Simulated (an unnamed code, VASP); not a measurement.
Nb in VASP and in the unnamed code

Contents of INCAR:

```
SYSTEM = Nb
PREC     = Accurate       ! precision mode
ENCUT    = 520            ! plane-wave cutoff, eV
EDIFF    = 1E-7           ! SCF threshold, eV
ISMEAR   = 1              ! smearing method
SIGMA    = 0.1            ! smearing width, eV
LREAL    = Auto         
LASPH    = .True.         ! aspherical terms in the spheres
NELM     = 60             ! most SCF steps
ALGO     = Normal         ! electronic algorithm
ISIF     = 2              ! what is computed and relaxed
LWAVE    = .False.        ! write WAVECAR
LCHARG   = .False.        ! write CHGCAR
GGA      = PE             ! functional
NBANDS   = 118            ! bands
```

The input KPOINTS:

```
regular mesh
0
Gamma
  5 5 5
  0 0 0
```

POSCAR

```
Nb
1.0
    6.6171497896      0.0000000000      0.0000000000
    0.0000000000      6.6171497896      0.0000000000
    0.0000000000      0.0000000000      6.6171497896
Nb
16
Direct
    0.0000000000      0.0000000000      0.0000000000
    0.2500000000      0.2500000000      0.2500000000
    0.0000000000      0.0000000000      0.5000000000
    0.2500000000      0.2500000000      0.7500000000
    0.0000000000      0.5000000000      0.0000000000
    0.2500000000      0.7500000000      0.2500000000
    0.0000000000      0.5000000000      0.5000000000
    0.2500000000      0.7500000000      0.7500000000
    0.5000000000      0.0000000000      0.0000000000
    0.7500000000      0.2500000000      0.2500000000
    0.5000000000      0.0000000000      0.5000000000
    0.7500000000      0.2500000000      0.7500000000
    0.5000000000      0.5000000000      0.0000000000
    0.7500000000      0.7500000000      0.2500000000
    0.5000000000      0.5000000000      0.5000000000
    0.7500000000      0.7500000000      0.7500000000
```

Input for the unnamed code:

```yaml
crystal:
  lattice:
    - [6.6171497896, 0.0, 0.0]
    - [0.0, 6.6171497896, 0.0]
    - [0.0, 0.0, 6.6171497896]
  atoms:
    - { symbol: Nb, position: [0.0, 0.0, 0.0] }
    - { symbol: Nb, position: [0.25, 0.25, 0.25] }
    - { symbol: Nb, position: [0.0, 0.0, 0.5] }
    - { symbol: Nb, position: [0.25, 0.25, 0.75] }
    - { symbol: Nb, position: [0.0, 0.5, 0.0] }
    - { symbol: Nb, position: [0.25, 0.75, 0.25] }
    - { symbol: Nb, position: [0.0, 0.5, 0.5] }
    - { symbol: Nb, position: [0.25, 0.75, 0.75] }
    - { symbol: Nb, position: [0.5, 0.0, 0.0] }
    - { symbol: Nb, position: [0.75, 0.25, 0.25] }
    - { symbol: Nb, position: [0.5, 0.0, 0.5] }
    - { symbol: Nb, position: [0.75, 0.25, 0.75] }
    - { symbol: Nb, position: [0.5, 0.5, 0.0] }
    - { symbol: Nb, position: [0.75, 0.75, 0.25] }
    - { symbol: Nb, position: [0.5, 0.5, 0.5] }
    - { symbol: Nb, position: [0.75, 0.75, 0.75] }
basis:
  ecutwfc: 420
  xc_grid: 2
hamiltonian:
  xc: pbe
  pseudopotentials: { kind: paw, paw: { folder: soft_1 } }
kpoints:
  mp_grid: { grid: [5, 5, 5] }
scf:
  occupations: { method: methfessel_paxton, width: 0.1 }
  max_iter: 120
output:
  forces: true
  stress: true
```

Alike in both runs: task single point; functional PBE; k mesh 5 × 5 × 5; occupations methfessel-paxton of order 1, width 0.1 eV; no spin polarisation.

|  | VASP | unnamed code |
| --- | --- | --- |
| version | VASP 6.6.1 | unnamed code |
| potentials or method | VASP PAW PBE potentials, release 64 (Nb_sv) | plane-wave PAW DFT |
| plane-wave cutoff (eV) | 520 | 420 |
| valence electrons in the cell | 208 | 208 |

|  | VASP | unnamed code | unnamed code less VASP |
| --- | --- | --- | --- |
| pressure (GPa) | 0.0 | 0.3 | +0.33 |

Time and hardware:

- unnamed code: 12 s of wall time on 1 NVIDIA H100 GPU, with 2 threads of an AMD EPYC 7R13 (Zen 3).

Each run was timed once on a host shared with other jobs, which can slow it. A time includes anything else that the run computed. The unnamed code was a development build. These times show the scale of the cost.
